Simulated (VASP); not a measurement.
Sr4HO4 (a cell with a defect), 9 atoms in the cell. The cell holds a defect, 9 atoms: a = 7.259 Å, b = 7.259 Å, c = 3.629 Å, α = 60.00°, β = 60.00°, γ = 60.00°. 

```yaml
Program: VASP 6.6.1
Task: single point
Functional: PBE
Potentials_or_basis: VASP PAW PBE potentials, release 64 (Sr_sv, O, H)
Cutoff: 520 eV
k_mesh: 2 × 2 × 4
Occupations: gaussian, width 0.05 eV
Spin: no spin polarisation
Dipole_correction: no
Further_INCAR_settings: ALGO = Normal; EDIFF = 1e-06; NBANDS = 42
```

Potentials or basis: VASP PAW PBE potentials, release 64 (Sr_sv, O, H).

Run with:

```sh
$ cat potpaw_PBE.64/Sr_sv/POTCAR potpaw_PBE.64/O/POTCAR potpaw_PBE.64/H/POTCAR > POTCAR
$ mpirun -np 1 vasp_std > vasp.out
```

Hardware: 1 thread of Intel Xeon 8481C, on a shared host.

**Question.** Estimate the wall time of this run.

**Answer.** It took 90 s on 1 thread of Intel Xeon 8481C, on a shared host, peak memory 0.29 GiB. Counts: scf iterations 17, k points 8.
